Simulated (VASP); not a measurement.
# TiSi (Amm2) in VASP: single point with PBEsol

Aim: the single point of TiSi with PBEsol.

All numbers are computed with VASP 6.6.1; they aren't measurements. Logs are shortened: lines on timing, memory, paths and dates and some standing lists are left out, and cuts for length are marked.

### Step 1. The cell of the first run

It takes space group Amm2 (No. 38, orthorhombic). Conventional cell: a = 3.799 Å, b = 3.613 Å, c = 4.279 Å, α = 90.00°, β = 90.00°, γ = 90.00°. Ti (site symmetry mm2) has 8 Si at 2.62 to 2.90 Å and 8 Ti at 2.80 to 3.80 Å within 3.8 Å. Within 3.8 Å of Si (site symmetry mm2) lie 8 Ti at 2.62 to 2.90 Å and 8 Si at 2.80 to 3.80 Å.

### Step 2. Single point, PBEsol

The input, INCAR:

```
PREC = Accurate
ENCUT = 500
EDIFF = 1E-6
ISMEAR = -1
SIGMA = 0.15
LREAL = F
LASPH = T
NELM = 120
ALGO = Normal
ISIF = 2
LWAVE = F
LCHARG = F
GGA = PS
NBANDS = 15
GGA_COMPAT = F
```

The input, KPOINTS:

```
Automatic mesh
0
Gamma
  7 10 10
```

The input, POSCAR:

```
TiSi
1.0
    3.7989490000      0.0000000000      0.0000000000
    0.0000000000      2.8002740000      0.0000000000
    0.0000000000      0.4689632377      2.7607259836
Ti Si
1 1
Direct
    0.0000000000      0.0448360000      0.0448360000
    0.5000000000      0.5566640000      0.5566640000
```

Potentials or basis: VASP PAW PBE potentials, release 64 (Ti_sv, Si).

Started as:

```bash
> cat potpaw_PBE.64/Ti_sv/POTCAR potpaw_PBE.64/Si/POTCAR > POTCAR
> mpirun -np 1 vasp_std > vasp.out
```

OUTCAR:

```text
PREC = Accurate
   ENCUT = 500
   EDIFF = 1E-6
   ISMEAR = -1
   LREAL = F
   LASPH = T
   NELM = 120
   ISIF = 2
   GGA = PS

 ion  position               nearest neighbor table
   1  0.000  0.045  0.045-   2 2.62   2 2.62   2 2.62   2 2.62   2 2.82   2 2.82   2 2.90   2 2.90

   2  0.500  0.557  0.557-   1 2.62   1 2.62   1 2.62   1 2.62   1 2.82   1 2.82   1 2.90   1 2.90

  LATTYP: Found a base centered orthorhombic cell.
 ALAT       =     3.6133942252
 B/A-ratio  =     1.1841947579
 C/A-ratio  =     1.0513519321

  Lattice vectors:

 A1 = (   0.0000000000,  -0.4689632377,  -2.7607259836)
 A2 = (   0.0000000000,   2.8002740000,   0.0000000000)
 A3 = (   3.7989490000,   0.0000000000,   0.0000000000)

Analysis of symmetry for initial positions (statically):
=====================================================================
 Subroutine PRICEL returns:
 Original cell was already a primitive cell.

 Routine SETGRP: Setting up the symmetry group for a
 base centered orthorhombic supercell.

 Subroutine GETGRP returns: Found  4 space group operations
 (whereof  4 operations were pure point group operations)
 out of a pool of  8 trial point group operations.

The static configuration has the point symmetry C_2v.

Analysis of symmetry for dynamics (positions and initial velocities):
=====================================================================
 Subroutine PRICEL returns:
 Original cell was already a primitive cell.

 Routine SETGRP: Setting up the symmetry group for a
 base centered orthorhombic supercell.

 Subroutine GETGRP returns: Found  4 space group operations
 (whereof  4 operations were pure point group operations)
 out of a pool of  8 trial point group operations.

The dynamic configuration has the point symmetry C_2v.

 Subroutine INISYM returns: Found  4 space group operations
 (whereof  4 operations are pure point group operations),
 and found     1 'primitive' translations

----------------------------------------------------------------------------------------

                                     Primitive cell

  volume of cell :      29.3689

  direct lattice vectors                    reciprocal lattice vectors
     3.798949000  0.000000000  0.000000000     0.263230699  0.000000000  0.000000000
     0.000000000  2.800274000  0.000000000     0.000000000  0.357107912 -0.060661755
     0.000000000  0.468963238  2.760725984     0.000000000  0.000000000  0.362223562

  length of vectors
     3.798949000  2.800274000  2.800274000     0.263230699  0.362223562  0.362223562

  position of ions in fractional coordinates (direct lattice)
     0.000000000  0.044836000  0.044836000
     0.500000000  0.556664000  0.556664000

  ion indices of the primitive-cell ions
   primitive index   ion index
                 1           1
                 2           2

----------------------------------------------------------------------------------------

 KPOINTS: Automatic mesh

Automatic generation of k-mesh.
 Grid dimensions read from file:
 generate k-points for:    7   10   10

 Generating k-lattice:

  Cartesian coordinates                     Fractional coordinates (reciprocal lattice)
     0.037604386  0.000000000  0.000000000     0.142857143  0.000000000  0.000000000
     0.000000000  0.035710791 -0.006066175     0.000000000  0.100000000 -0.000000000
     0.000000000  0.000000000  0.036222356     0.000000000  0.000000000  0.100000000

  Length of vectors
     0.037604386  0.036222356  0.036222356

  Shift w.r.t. Gamma in fractional coordinates (k-lattice)
     0.000000000  0.000000000  0.000000000

 Subroutine IBZKPT returns following result:
 ===========================================

 Found    124 irreducible k-points:

 Following reciprocal coordinates:
            Coordinates               Weight
  0.000000  0.000000  0.000000      1.000000
  0.142857  0.000000  0.000000      2.000000
  0.285714  0.000000  0.000000      2.000000
  0.428571  0.000000  0.000000      2.000000
  0.000000  0.100000  0.000000      4.000000
  0.142857  0.100000  0.000000      8.000000
[... 16 lines left out ...]
  0.285714  0.500000  0.000000      4.000000
  0.428571  0.500000  0.000000      4.000000
 [... further k-points ...]
   k-points           NKPTS =    124   k-points in BZ     NKDIM =    124   number of bands    NBANDS=     15
   number of dos      NEDOS =    301   number of ions     NIONS =      2
   total plane-waves  NPLWV =  11200
   dimension x,y,z NGX =    28 NGY =   20 NGZ =   20
   dimension x,y,z NGXF=    56 NGYF=   40 NGZF=   40
   ions per type =               1   1
   NGX,Y,Z   is equivalent  to a cutoff of  12.25, 11.87, 11.87 a.u.
   NGXF,Y,Z  is equivalent  to a cutoff of  24.51, 23.75, 23.75 a.u.
 SYSTEM =  unknown system
   PREC   = accura    normal or accurate (medium, high low for compatibility)
   ISTART =      0    job   : 0-new  1-cont  2-samecut
   ICHARG =      2    charge: 1-file 2-atom 10-const
   ISPIN  =      1    spin polarized calculation?
   LNONCOLLINEAR =      F non collinear calculations
   LSORBIT =      F    spin-orbit coupling
   LASPH  =      T    aspherical Exc in radial PAW
   ENCUT  =  500.0 eV  36.75 Ry    6.06 a.u.   6.93  5.11  5.11*2*pi/ulx,y,z
   NELM   =    120;   NELMIN=  2; NELMDL= -5     # of ELM steps
   EDIFF  = 0.1E-05   stopping-criterion for ELM
   LREAL  =      F    real-space projection
   EDIFFG = 0.1E-04   stopping-criterion for IOM
   NSW    =      0    number of steps for IOM
   IBRION =     -1    ionic relax: 0-MD 1-quasi-New 2-CG
   NFREE  =      0    steps in history (QN), initial steepest desc. (CG)
   ISIF   =      2    stress and relaxation
   ISYM   =      2    0-nonsym 1-usesym 2-fastsym
   POTIM  = 0.5000    time-step for ionic-motion
   TEBEG  =    0.0;   TEEND  =   0.0 temperature during run
   PSTRESS=    0.0 pullay stress
   NELECT =      16.0000    total number of electrons
   NUPDOWN=      -1.0000    fix difference up-down
   EMIN   =  10.00;   EMAX   =-10.00  energy-range for DOS
   EFERMI =   0.00;   METHOD = LEGACY
   ISMEAR =    -1;   SIGMA  =   0.15  broadening in eV -4-tet -1-fermi 0-gaus
   EFERMI_NEDOS =   21; number of points for ismear=-14 and -15
   IALGO  =     38    algorithm
   IMIX   =      4    mixing-type and parameters
     AMIX     =   0.40;   BMIX     =  1.00
     AMIX_MAG =   1.60;   BMIX_MAG =  1.00
  volume/ion in A,a.u.               =      14.68        99.10
  Fermi-wavevector in a.u.,A,eV,Ry     =   1.337065  2.526686 24.323703  1.787742
  Thomas-Fermi vector in A             =   2.465642
   LORBIT       =      0    0 simple, 1 ext, 2 COOP (PROOUT), +10 PAW based schemes
   GGA     = PS    functional components
   LHFCALC =     F    Hartree Fock is set to
   AEXX    =    0.0000 exact exchange contribution
   IVDW    =     0    specifies the selected vdW correction
   LEPSILON=     F    determine dielectric tensor
   LRPA    =     F    only Hartree local field effects (RPA)
 non-spin polarized calculation
  energy-cutoff  :      500.00
  volume of cell :       29.37
 maximum number of plane-waves:       762
 NGX is ok and might be reduce to    28
   NGX = 13   NGY = 11   NGZ = 11

 number of electron      16.0000004 magnetization

 Free energy of the ion-electron system (eV)
  ---------------------------------------------------
  ext. energy  EPLUGINS =         0.00000000
  ---------------------------------------------------
  free energy    TOTEN  =       -15.35549068 eV

  energy without entropy =      -15.26186209  energy(sigma->0) =      -15.30867639

 E-fermi :   9.9342     XC(G=0): -11.8174

 val. band max:        9.9148845225   @ k =   0.2857  -0.4000   0.2000
 cond. band min:      10.0006972913   @ k =   0.1429  -0.4000   0.3000
 fundamental gap:      0.0858127688
 Fermi energy:         9.9341941883

 k-point     1 :       0.0000    0.0000    0.0000
  band No.  band energies     occupation
      1     -46.5049      2.00000
      2     -23.0106      2.00000
      3     -22.6130      2.00000
      4     -22.4984      2.00000
      5      -1.6936      2.00000
      6       7.5763      2.00000
      7       8.3699      1.99994
      8       8.8907      1.99810
      9      11.5896      0.00003
     10      12.3040      0.00000
     11      12.7640      0.00000
     12      15.1025      0.00000
     13      15.9416      0.00000
     14      16.3507      0.00000
     15      18.4961      0.00000

 k-point     2 :       0.1429    0.0000    0.0000
  band No.  band energies     occupation
      1     -46.5046      2.00000
      2     -23.0189      2.00000
      3     -22.6127      2.00000
      4     -22.4982      2.00000
      5      -1.5007      2.00000
      6       6.3639      2.00000
      7       8.9436      1.99729
      8       9.2480      1.97959
      9      11.3160      0.00020
     10      12.1607      0.00000
     11      12.7802      0.00000
     12      15.6549      0.00000
     13      16.2717      0.00000
     14      16.9794      0.00000
     15      18.1749      0.00000

 k-point     3 :       0.2857    0.0000    0.0000
  band No.  band energies     occupation
      1     -46.5038      2.00000
      2     -23.0374      2.00000
      3     -22.6119      2.00000
      4     -22.4975      2.00000
      5      -0.9859      2.00000
      6       4.8086      2.00000
      7       9.0686      1.99379
      8      10.0522      0.62570
      9      10.8523      0.00438
     10      11.8881      0.00000
     11      12.8165      0.00000
     12      16.8905      0.00000
     13      17.0373      0.00000
     14      17.5374      0.00000
     15      18.3234      0.00000
[... 343 lines left out ...]
 k-point    23 :       0.2857    0.5000    0.0000
  band No.  band energies     occupation
      1     -46.4356      2.00000
      2     -23.0958      2.00000
      3     -22.9599      2.00000
      4     -22.5186      2.00000
      5       2.2132      2.00000
      6       4.4692      2.00000
      7       7.2856      2.00000
      8       8.8337      1.99870
      9      11.7267      0.00001
     10      11.9245      0.00000
     11      12.0733      0.00000
     12      13.7267      0.00000
     13      15.6963      0.00000
     14      17.6951      0.00000
     15      19.2986      0.00000

 k-point    24 :       0.4286    0.5000    0.0000
  band No.  band energies     occupation
      1     -46.4351      2.00000
      2     -23.0933      2.00000
      3     -22.9707      2.00000
      4     -22.5179      2.00000
      5       2.1216      2.00000
      6       5.1102      2.00000
      7       7.3616      2.00000
      8       8.3456      1.99995
      9      11.4290      0.00009
     10      11.7662      0.00001
     11      11.8071      0.00001
     12      13.3437      0.00000
     13      15.7516      0.00000
     14      17.2714      0.00000
     15      20.6868      0.00000

 [... further k-points ...]

------------------------ aborting loop because EDIFF is reached ----------------------------------------

  FORCE on cell =-STRESS in cart. coord.  units (eV):
  Direction    XX          YY          ZZ          XY          YZ          ZX
  --------------------------------------------------------------------------------------
  -------------------------------------------------------------------------------------
  Total       -0.6967383     -0.8284062     -0.7920339      0.0000000     -0.1070595      0.0000000
  in kB      -38.0095712    -45.1925283    -43.2082890      0.0000000     -5.8404801      0.0000000
  external PRESSURE =     -42.1367962 kB  Pullay stress =       0.0000000 kB

 VOLUME and BASIS-vectors are now :
 -----------------------------------------------------------------------------
  energy-cutoff  :      500.00
  volume of cell :       29.37
      direct lattice vectors                 reciprocal lattice vectors
     3.798949000  0.000000000  0.000000000     0.263230699  0.000000000  0.000000000
     0.000000000  2.800274000  0.000000000     0.000000000  0.357107912 -0.060661755
     0.000000000  0.468963238  2.760725984     0.000000000  0.000000000  0.362223562

 POSITION                                       TOTAL-FORCE (eV/Angst)
 -----------------------------------------------------------------------------------
      0.00000      0.14658      0.12378         0.000000      0.032263      0.027244
      1.89947      1.81987      1.53680         0.000000     -0.032263     -0.027244
 -----------------------------------------------------------------------------------
    total drift:                               -0.000000      0.000052      0.000044

  FREE ENERGIE OF THE ION-ELECTRON SYSTEM (eV)
  ---------------------------------------------------
  free  energy   TOTEN  =       -15.3554906764 eV

  energy  without entropy=      -15.2618620946  energy(sigma->0) =      -15.30867639
```

It took 55 s on 1 thread of Intel Xeon 8481C, shared host; peak memory 0.17 GiB.

What came out:

```
Free energy            : -15.3555 eV
Pressure               : -4.2 GPa
Largest force          : 0.042 eV/Å
Band gap on the k mesh : zero (bands 8 and 9 overlap by 1.40 eV)
```

Forces in eV/Å, atoms in the order of the input:
```
Ti   0.000  0.032  0.027
Si   0.000 -0.032 -0.027
```

Caveat: the cell stands under tension; the PAW data sets were made with another functional, which shifts forces and pressure a little.

The gap in the log of VASP goes by the Fermi energy; the results here count the filled bands.